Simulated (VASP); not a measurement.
A run of VASP 6.6.1 is set up as follows.

The input INCAR:

```
  ALGO = Normal
  EDIFF = 1E-7
  EDIFFG = -0.08
  ENCUT = 600
  GGA = PE
  GGA_COMPAT = False
  IBRION = 2
  ISIF = 3
  ISMEAR = 0
  LASPH = True
  LCHARG = False
  LREAL = False
  LWAVE = False
  NELM = 120
  NELMIN = 4
  NSW = 36
  PREC = Accurate
  SIGMA = 0.15
```

KPOINTS

```
k-points
0
Gamma
  3 3 3
```

POSCAR

```
Be3Te2Se
1.0
    0.0000000000      4.0890726800      4.3020309200
    3.7413509700      0.0000000000      4.3020309200
    3.7413509700      4.0890726800      0.0000000000
Be Te Se
3 2 1
Direct
    0.5000000000      0.5000000000      0.5000000000
    0.0690220300      0.4309779700      0.4309779700
    0.4309779700      0.0690220300      0.0690220300
    0.4836067600      0.4836067600      0.0163932400
    0.0163932400      0.0163932400      0.4836067600
    0.7500000000      0.7500000000      0.7500000000
```

Potentials or basis: VASP PAW PBE potentials, release 64 (Be, Te, Se).

Run with:

```bash
$ cat potpaw_PBE.64/Be/POTCAR potpaw_PBE.64/Te/POTCAR potpaw_PBE.64/Se/POTCAR > POTCAR
$ mpirun -np 1 vasp_std > vasp.out
```

**Question.** Predict the relaxed volume.

**Answer.** 22.88 Å³/atom.

**Question.** What does it give for the relaxed cell?

**Answer.** a = 7.317 Å, b = 7.271 Å, c = 4.585 Å, α = 72.22°, β = 71.14°, γ = 36.63°.

Step by step:
```csv
step,energy change (eV),largest force (eV/Å),pressure (GPa),volume (Å³)
1,0.0000,7.8155,10.73,131.63
2,-4.1687,0.7373,-4.90,159.16
3,-4.2333,0.8033,-5.29,161.53
4,-4.2905,0.9226,-5.82,166.25
5,-5.5442,0.3359,-0.45,145.94
6,-5.5519,0.3558,0.30,144.34
7,-5.7032,0.4820,-0.29,142.62
8,-5.7293,0.7714,-0.41,141.58
9,-5.8488,0.6176,-0.85,139.19
10,-5.8699,0.5351,-0.99,137.69
11,-5.9224,0.0884,1.00,133.34
12,-5.9226,0.0951,1.15,133.04
13,-5.9592,0.0455,0.87,134.35
14,-5.9702,0.2559,0.52,136.14
15,-5.9724,0.1955,0.61,135.65
16,-5.9748,0.1114,-0.88,138.63
17,-5.9799,0.0389,-0.22,137.27
```

Caveat: the k points lie up to 0.48 Å⁻¹ apart in the final cell; a cell axis changed by over 15 % at a fixed basis, so the end point is rough; the relaxation stopped at a loose force limit of 0.08 eV/Å, so its end isn't a converged minimum.

Time and hardware: the PBE cell relaxation behind this (6 atoms in its input) took 7.8 min of wall time on one MPI rank of Intel Xeon 8481C. The host was shared with other jobs.
